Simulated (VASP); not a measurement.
# Ni (P6/mmm) in VASP: notebook

Ni is run at these levels: BLYP; tasks: single point.

Everything below comes from runs of VASP 6.6.1. Logs are shortened: lines on timing, memory, paths and dates and some standing lists are left out, and cuts for length are marked.

## Step 1: The cell of the first run

The structure is hexagonal, space group P6/mmm (No. 191). The conventional cell has a = 4.061 Å, b = 4.061 Å, c = 2.443 Å, α = 90.00°, β = 90.00°, γ = 120.00°. Ni (site symmetry 6/mmm) has 14 Ni at 2.44 to 2.64 Å within 3.2 Å. Ni (site symmetry -6m2) has 11 Ni at 2.34 to 2.64 Å within 3.1 Å.

## Step 2: Single point, BLYP

INCAR reads:

```
  PREC = Accurate
  ENCUT = 520
  EDIFF = 1E-6
  ISMEAR = -1
  SIGMA = 0.1
  LREAL = False
  LASPH = True
  NELM = 60
  ALGO = Normal
  ISIF = 2
  LWAVE = False
  LCHARG = False
  GGA = B5
  ALDAX = 1.0
  AGGAX = 1.0
  AGGAC = 1.0
  ALDAC = 0.0
  NBANDS = 22
```

KPOINTS reads:

```
regular mesh
0
Gamma
  9 9 13
```

POSCAR reads:

```
Ni
1.0
    4.0614723386      0.0000000000      0.0000000000
   -2.0307361693      3.5173382220      0.0000000000
    0.0000000000      0.0000000000      2.4434328329
Ni
3
Direct
    0.0000000000      1.0000000000      1.0000000000
    0.3333333333      0.6666666667      0.5000000000
    0.6666666667      0.3333333333      0.5000000000
```

Potentials or basis: VASP PAW PBE potentials, release 64 (Ni).

The run is started by

```console
$ cat potpaw_PBE.64/Ni/POTCAR > POTCAR
$ mpirun -np 1 vasp_std > vasp.out
```

OUTCAR:

```text
PREC = Accurate
   ENCUT = 520
   EDIFF = 1E-6
   ISMEAR = -1
   LREAL = False
   LASPH = True
   NELM = 60
   ISIF = 2
   GGA = B5

 ion  position               nearest neighbor table
   1  0.000  0.000  0.000-   2 2.64   3 2.64   2 2.64   3 2.64   3 2.64   3 2.64   2 2.64   2 2.64
                             3 2.64   3 2.64   2 2.64   2 2.64
   2  0.333  0.667  0.500-   3 2.34   3 2.34   3 2.34   1 2.64   1 2.64   1 2.64   1 2.64   1 2.64
                             1 2.64
   3  0.667  0.333  0.500-   2 2.34   2 2.34   2 2.34   1 2.64   1 2.64   1 2.64   1 2.64   1 2.64
                             1 2.64

  LATTYP: Found a hexagonal cell.
 ALAT       =     4.0614723386
 C/A-ratio  =     0.6016125752

  Lattice vectors:

 A1 = (   4.0614723386,   0.0000000000,   0.0000000000)
 A2 = (  -2.0307361693,   3.5173382220,   0.0000000000)
 A3 = (   0.0000000000,   0.0000000000,   2.4434328329)

Analysis of symmetry for initial positions (statically):
=====================================================================
 Subroutine PRICEL returns:
 Original cell was already a primitive cell.

 Routine SETGRP: Setting up the symmetry group for a
 hexagonal supercell.

 Subroutine GETGRP returns: Found 24 space group operations
 (whereof 24 operations were pure point group operations)
 out of a pool of 24 trial point group operations.

The static configuration has the point symmetry D_6h.

Analysis of symmetry for dynamics (positions and initial velocities):
=====================================================================
 Subroutine PRICEL returns:
 Original cell was already a primitive cell.

 Routine SETGRP: Setting up the symmetry group for a
 hexagonal supercell.

 Subroutine GETGRP returns: Found 24 space group operations
 (whereof 24 operations were pure point group operations)
 out of a pool of 24 trial point group operations.

The dynamic configuration has the point symmetry D_6h.

 Subroutine INISYM returns: Found 24 space group operations
 (whereof 24 operations are pure point group operations),
 and found     1 'primitive' translations

----------------------------------------------------------------------------------------

                                     Primitive cell

  volume of cell :      34.9058

  direct lattice vectors                    reciprocal lattice vectors
     4.061472339  0.000000000  0.000000000     0.246216130  0.142152949  0.000000000
    -2.030736169  3.517338222  0.000000000     0.000000000  0.284305897  0.000000000
     0.000000000  0.000000000  2.443432833     0.000000000  0.000000000  0.409260278

  length of vectors
     4.061472339  4.061472339  2.443432833     0.284305897  0.284305897  0.409260278

  position of ions in fractional coordinates (direct lattice)
     0.000000000  0.000000000  0.000000000
     0.333333333  0.666666667  0.500000000
     0.666666667  0.333333333  0.500000000

  ion indices of the primitive-cell ions
   primitive index   ion index
                 1           1
                 2           2
                 3           3

----------------------------------------------------------------------------------------

 KPOINTS: regular mesh

Automatic generation of k-mesh.
 Grid dimensions read from file:
 generate k-points for:    9    9   13

 Generating k-lattice:

  Cartesian coordinates                     Fractional coordinates (reciprocal lattice)
     0.027357348  0.015794772  0.000000000     0.111111111  0.000000000  0.000000000
     0.000000000  0.031589544  0.000000000     0.000000000  0.111111111  0.000000000
     0.000000000  0.000000000  0.031481560     0.000000000  0.000000000  0.076923077

  Length of vectors
     0.031589544  0.031589544  0.031481560

  Shift w.r.t. Gamma in fractional coordinates (k-lattice)
     0.000000000  0.000000000  0.000000000

 Subroutine IBZKPT returns following result:
 ===========================================

 Found     84 irreducible k-points:

 Following reciprocal coordinates:
            Coordinates               Weight
  0.000000  0.000000  0.000000      1.000000
  0.111111 -0.000000  0.000000      6.000000
  0.222222 -0.000000  0.000000      6.000000
  0.333333  0.000000  0.000000      6.000000
  0.444444 -0.000000  0.000000      6.000000
  0.111111  0.111111  0.000000      6.000000
[... 16 lines left out ...]
  0.333333  0.222222  0.076923     24.000000
  0.333333  0.333333  0.076923      4.000000
 [... further k-points ...]
   k-points           NKPTS =     84   k-points in BZ     NKDIM =     84   number of bands    NBANDS=     22
   number of dos      NEDOS =    301   number of ions     NIONS =      3
   total plane-waves  NPLWV =  16200
   dimension x,y,z NGX =    30 NGY =   30 NGZ =   18
   dimension x,y,z NGXF=    60 NGYF=   60 NGZF=   36
   ions per type =               3
   NGX,Y,Z   is equivalent  to a cutoff of  12.28, 12.28, 12.25 a.u.
   NGXF,Y,Z  is equivalent  to a cutoff of  24.56, 24.56, 24.49 a.u.
 SYSTEM =  unknown system
   PREC   = accura    normal or accurate (medium, high low for compatibility)
   ISTART =      0    job   : 0-new  1-cont  2-samecut
   ICHARG =      2    charge: 1-file 2-atom 10-const
   ISPIN  =      1    spin polarized calculation?
   LNONCOLLINEAR =      F non collinear calculations
   LSORBIT =      F    spin-orbit coupling
   LASPH  =      T    aspherical Exc in radial PAW
   ENCUT  =  520.0 eV  38.22 Ry    6.18 a.u.   7.55  7.55  4.54*2*pi/ulx,y,z
   NELM   =     60;   NELMIN=  2; NELMDL= -5     # of ELM steps
   EDIFF  = 0.1E-05   stopping-criterion for ELM
   LREAL  =      F    real-space projection
   EDIFFG = 0.1E-04   stopping-criterion for IOM
   NSW    =      0    number of steps for IOM
   IBRION =     -1    ionic relax: 0-MD 1-quasi-New 2-CG
   NFREE  =      0    steps in history (QN), initial steepest desc. (CG)
   ISIF   =      2    stress and relaxation
   ISYM   =      2    0-nonsym 1-usesym 2-fastsym
   POTIM  = 0.5000    time-step for ionic-motion
   TEBEG  =    0.0;   TEEND  =   0.0 temperature during run
   PSTRESS=    0.0 pullay stress
   NELECT =      30.0000    total number of electrons
   NUPDOWN=      -1.0000    fix difference up-down
   EMIN   =  10.00;   EMAX   =-10.00  energy-range for DOS
   EFERMI =   0.00;   METHOD = LEGACY
   ISMEAR =    -1;   SIGMA  =   0.10  broadening in eV -4-tet -1-fermi 0-gaus
   EFERMI_NEDOS =   21; number of points for ismear=-14 and -15
   IALGO  =     38    algorithm
   IMIX   =      4    mixing-type and parameters
     AMIX     =   0.40;   BMIX     =  1.00
     AMIX_MAG =   1.60;   BMIX_MAG =  1.00
  volume/ion in A,a.u.               =      11.64        78.52
  Fermi-wavevector in a.u.,A,eV,Ry     =   1.556500  2.941359 32.962746  2.422693
  Thomas-Fermi vector in A             =   2.660287
   LORBIT       =      0    0 simple, 1 ext, 2 COOP (PROOUT), +10 PAW based schemes
   GGA     = B5    functional components
   LHFCALC =     F    Hartree Fock is set to
   AEXX    =    0.0000 exact exchange contribution
   IVDW    =     0    specifies the selected vdW correction
   LEPSILON=     F    determine dielectric tensor
   LRPA    =     F    only Hartree local field effects (RPA)
 non-spin polarized calculation
  energy-cutoff  :      520.00
  volume of cell :       34.91
 maximum number of plane-waves:       954
 NGX is ok and might be reduce to    30
   NGX = 15   NGY = 15   NGZ =  9

 number of electron      29.9999991 magnetization

 Free energy of the ion-electron system (eV)
  ---------------------------------------------------
  ext. energy  EPLUGINS =         0.00000000
  ---------------------------------------------------
  free energy    TOTEN  =       -13.54004336 eV

  energy without entropy =      -13.27167857  energy(sigma->0) =      -13.40586096

 E-fermi :   8.7577     XC(G=0): -12.2664

 val. band max:        8.7565557663   @ k =   0.3333   0.3333   0.4615
 cond. band min:       8.7579707113   @ k =   0.4444   0.1111   0.2308
 fundamental gap:      0.0014149450
 Fermi energy:         8.7576774289

 k-point     1 :       0.0000    0.0000    0.0000
  band No.  band energies     occupation
      1       0.5051      2.00000
      2       5.2628      2.00000
      3       6.3222      2.00000
      4       6.3222      2.00000
      5       6.3456      2.00000
      6       6.3456      2.00000
[... 14 lines left out ...]
     21      16.7235      0.00000
     22      16.8677      0.00000

 k-point     2 :       0.1111   -0.0000    0.0000
  band No.  band energies     occupation
      1       0.6659      2.00000
      2       5.2672      2.00000
      3       5.9460      2.00000
      4       6.1517      2.00000
      5       6.2426      2.00000
      6       6.5712      2.00000
[... 14 lines left out ...]
     21      17.5548      0.00000
     22      18.3604      0.00000

 k-point     3 :       0.2222   -0.0000    0.0000
  band No.  band energies     occupation
      1       1.1397      2.00000
      2       5.1709      2.00000
      3       5.5710      2.00000
      4       5.9681      2.00000
      5       6.0971      2.00000
      6       6.5729      2.00000
[... 14 lines left out ...]
     21      19.0285      0.00000
     22      21.1485      0.00000

 k-point     4 :       0.3333    0.0000    0.0000
  band No.  band energies     occupation
      1       1.8974      2.00000
      2       4.8209      2.00000
      3       5.0677      2.00000
      4       5.9211      2.00000
      5       6.1382      2.00000
      6       6.4607      2.00000
[... 14 lines left out ...]
     21      20.9702      0.00000
     22      24.1370      0.00000

 k-point     5 :       0.4444   -0.0000    0.0000
  band No.  band energies     occupation
      1       2.8766      2.00000
      2       3.9541      2.00000
      3       4.7813      2.00000
      4       6.0857      2.00000
      5       6.2123      2.00000
      6       6.2858      2.00000
[... 417 lines left out ...]
 k-point    22 :       0.2222    0.2222    0.0769
  band No.  band energies     occupation
      1       2.4628      2.00000
      2       4.7323      2.00000
      3       4.9662      2.00000
      4       6.0095      2.00000
      5       6.3485      2.00000
      6       6.6069      2.00000
[... 14 lines left out ...]
     21      24.7744      0.00000
     22      24.8419      0.00000

 k-point    23 :       0.3333    0.2222    0.0769
  band No.  band energies     occupation
      1       3.3442      2.00000
      2       4.2101      2.00000
      3       4.6466      2.00000
      4       6.1941      2.00000
      5       6.3136      2.00000
      6       6.4822      2.00000
[... 14 lines left out ...]
     21      22.5338      0.00000
     22      26.7623      0.00000

 k-point    24 :       0.3333    0.3333    0.0769
  band No.  band energies     occupation
      1       3.9454      2.00000
      2       4.1776      2.00000
      3       4.1776      2.00000
      4       6.2951      2.00000
      5       6.2951      2.00000
      6       6.5007      2.00000
[... 14 lines left out ...]
     21      19.9263      0.00000
     22      28.1035      0.00000

 [... further k-points ...]

------------------------ aborting loop because EDIFF is reached ----------------------------------------

  FORCE on cell =-STRESS in cart. coord.  units (eV):
  Direction    XX          YY          ZZ          XY          YZ          ZX
  --------------------------------------------------------------------------------------
  -------------------------------------------------------------------------------------
  Total        0.0497486      0.0497486      0.0369841      0.0000000     -0.0000000      0.0000000
  in kB        2.2834610      2.2834610      1.6975719      0.0000000     -0.0000000      0.0000000
  external PRESSURE =       2.0881646 kB  Pullay stress =       0.0000000 kB

 VOLUME and BASIS-vectors are now :
 -----------------------------------------------------------------------------
  energy-cutoff  :      520.00
  volume of cell :       34.91
      direct lattice vectors                 reciprocal lattice vectors
     4.061472339  0.000000000  0.000000000     0.246216130  0.142152949  0.000000000
    -2.030736169  3.517338222  0.000000000     0.000000000  0.284305897  0.000000000
     0.000000000  0.000000000  2.443432833     0.000000000  0.000000000  0.409260278

 POSITION                                       TOTAL-FORCE (eV/Angst)
 -----------------------------------------------------------------------------------
      0.00000      0.00000      0.00000         0.000000      0.000000      0.000000
     -0.00000      2.34489      1.22172         0.000000     -0.000000      0.000000
      2.03074      1.17245      1.22172        -0.000000      0.000000      0.000000
 -----------------------------------------------------------------------------------
    total drift:                                0.000000     -0.000000      0.000000

  FREE ENERGIE OF THE ION-ELECTRON SYSTEM (eV)
  ---------------------------------------------------
  free  energy   TOTEN  =       -13.5400433581 eV

  energy  without entropy=      -13.2716785691  energy(sigma->0) =      -13.40586096
```

Wall time 35 s (1 thread of Intel Xeon 6975P-C (Granite Rapids), shared host); peak memory 0.17 GiB.

What came out:

- Free energy: -13.5400 eV
- Pressure: 0.2 GPa
- Band gap on the k mesh: zero (band 15 reaches 9.11 eV, above the bottom of band 16 at 8.59 eV)

Levels at points of the mesh, in eV from the Fermi level:
| k point | band 12 | band 13 | band 14 | band 15 | band 16 | band 17 | band 18 | band 19 | band 20 | band 21 |
| --- | --- | --- | --- | --- | --- | --- | --- | --- | --- | --- |
| (0.00, 0.00, 0.00) | -0.98 | -0.91 | -0.91 | 0.04 | 0.04 | 6.20 | 6.20 | 6.23 | 6.23 | 7.97 |

Caveat: the PAW data sets were made with another functional, which shifts forces and pressure a little; the run has no spin polarisation. Spin polarisation is off, so any magnetic state and its effect on volume and gap are missing.

## Step 3: Single point, BLYP (volume scaled by 0.88)

INCAR reads:

```
  AGGAC = 1.0
  AGGAX = 1.0
  ALDAC = 0.0
  ALDAX = 1.0
  ALGO = Normal
  EDIFF = 1E-7
  ENCUT = 520
  GGA = B5
  ISIF = 2
  ISMEAR = -1
  LASPH = T
  LCHARG = F
  LREAL = F
  LWAVE = F
  NBANDS = 22
  NELM = 100
  PREC = Accurate
  SIGMA = 0.1
```

KPOINTS reads:

```
k-points
0
Gamma
  10 10 14
```

POSCAR reads:

```
Ni
1.0
    3.8920438424      0.0000000000      0.0000000000
   -1.9460219212      3.3706088402      0.0000000000
    0.0000000000      0.0000000000      2.3415025190
Ni
3
Direct
    0.0000000000      1.0000000000      1.0000000000
    0.3333333333      0.6666666667      0.5000000000
    0.6666666667      0.3333333333      0.5000000000
```

Potentials or basis: VASP PAW PBE potentials, release 64 (Ni).

The run is started by

```console
$ cat potpaw_PBE.64/Ni/POTCAR > POTCAR
$ mpirun -np 1 vasp_std > vasp.out
```

OUTCAR:

```text
EDIFF = 1E-7
   ENCUT = 520
   GGA = B5
   ISIF = 2
   ISMEAR = -1
   LASPH = T
   LREAL = F
   NELM = 100
   PREC = Accurate

 ion  position               nearest neighbor table
   1  0.000  0.000  0.000-   2 2.53   3 2.53   2 2.53   3 2.53   3 2.53   3 2.53   2 2.53   2 2.53
                             3 2.53   3 2.53   2 2.53   2 2.53
   2  0.333  0.667  0.500-   3 2.25   3 2.25   3 2.25   1 2.53   1 2.53   1 2.53   1 2.53   1 2.53
                             1 2.53
[... 801 lines left out ...]
  Direction    XX          YY          ZZ          XY          YZ          ZX
  --------------------------------------------------------------------------------------
  -------------------------------------------------------------------------------------
  Total        5.5297401      5.5297401      5.3215284     -0.0000000      0.0000000      0.0000000
  in kB      288.4261231    288.4261231    277.5659943     -0.0000000      0.0000000      0.0000000
  external PRESSURE =     284.8060802 kB  Pullay stress =       0.0000000 kB

 VOLUME and BASIS-vectors are now :
 -----------------------------------------------------------------------------
  energy-cutoff  :      520.00
  volume of cell :       30.72
      direct lattice vectors                 reciprocal lattice vectors
     3.892043842  0.000000000  0.000000000     0.256934413  0.148341153  0.000000000
    -1.946021921  3.370608840  0.000000000     0.000000000  0.296682305  0.000000000
     0.000000000  0.000000000  2.341502519     0.000000000  0.000000000  0.427076201

 POSITION                                       TOTAL-FORCE (eV/Angst)
 -----------------------------------------------------------------------------------
      0.00000      0.00000      0.00000        -0.000000      0.000000      0.000000
     -0.00000      2.24707      1.17075         0.000000     -0.000000      0.000000
      1.94602      1.12354      1.17075        -0.000000      0.000000      0.000000
 -----------------------------------------------------------------------------------
    total drift:                               -0.000000      0.000000      0.000000

  FREE ENERGIE OF THE ION-ELECTRON SYSTEM (eV)
  ---------------------------------------------------
  free  energy   TOTEN  =       -13.2119587752 eV

  energy  without entropy=      -12.9755936319  energy(sigma->0) =      -13.09377620
```

OSZICAR:

```text
N       E                     dE             d eps       ncg     rms          rms(c)
DAV:   1     0.173758748788E+03    0.17376E+03   -0.13722E+04  5136   0.198E+03
DAV:   2    -0.774901704146E+01   -0.18151E+03   -0.17172E+03  4958   0.323E+02
DAV:   3    -0.156794677477E+02   -0.79305E+01   -0.76297E+01  5384   0.936E+01
DAV:   4    -0.157888327225E+02   -0.10936E+00   -0.10930E+00  6210   0.996E+00
DAV:   5    -0.157921783879E+02   -0.33457E-02   -0.33455E-02  5880   0.156E+00    0.167E+01
DAV:   6    -0.140436105696E+02    0.17486E+01   -0.17687E+01  5504   0.734E+01    0.973E+00
DAV:   7    -0.153029709868E+02   -0.12594E+01   -0.15546E+01  5746   0.815E+01    0.194E+01
DAV:   8    -0.132451780550E+02    0.20578E+01   -0.65895E+00  5798   0.484E+01    0.288E+00
DAV:   9    -0.132186253123E+02    0.26553E-01   -0.22166E-01  5402   0.568E+00    0.108E+00
DAV:  10    -0.132119756123E+02    0.66497E-02   -0.14842E-02  6606   0.177E+00    0.194E-01
DAV:  11    -0.132119367497E+02    0.38863E-04   -0.14028E-03  5982   0.655E-01    0.826E-02
DAV:  12    -0.132119616171E+02   -0.24867E-04   -0.14640E-04  6724   0.202E-01    0.171E-02
DAV:  13    -0.132119607301E+02    0.88693E-06   -0.11273E-05  5508   0.456E-02    0.890E-03
DAV:  14    -0.132119591842E+02    0.15460E-05   -0.17033E-06  6890   0.194E-02    0.363E-03
DAV:  15    -0.132119588186E+02    0.36559E-06   -0.32879E-07  4212   0.103E-02    0.648E-04
DAV:  16    -0.132119587752E+02    0.43337E-07   -0.34208E-08  2956   0.203E-03
   1 F= -.13211959E+02 E0= -.13093776E+02  d E =-.236365E+00
```

Run time: 49 s. Hardware: 1 thread of Intel Xeon 6975P-C (Granite Rapids), shared host; peak memory 0.17 GiB.

What came out:

- Free energy: -13.2120 eV
- Pressure: 28.5 GPa
- Band gap on the k mesh: zero (band 15 reaches 11.10 eV, above the bottom of band 16 at 10.39 eV)

Levels at points of the mesh, in eV from the Fermi level:
| k point | band 13 | band 14 | band 15 | band 16 | band 17 | band 18 |
| --- | --- | --- | --- | --- | --- | --- |
| (0.00, 0.00, 0.00) | -1.09 | -1.09 | 0.07 | 0.07 | 6.78 | 6.78 |
| (0.50, 0.00, 0.00) | -0.27 | -0.26 | -0.21 | -0.12 | 0.12 | 0.33 |
| (0.00, 0.00, 0.50) | -0.14 | -0.14 | 0.50 | 1.56 | 2.37 | 10.44 |
| (0.50, 0.00, 0.50) | -0.27 | 0.03 | 0.29 | 2.17 | 2.40 | 5.81 |

Caveat: the PAW data sets were made with another functional, which shifts forces and pressure a little; the run has no spin polarisation. Spin polarisation is off, so any magnetic state and its effect on volume and gap are missing.
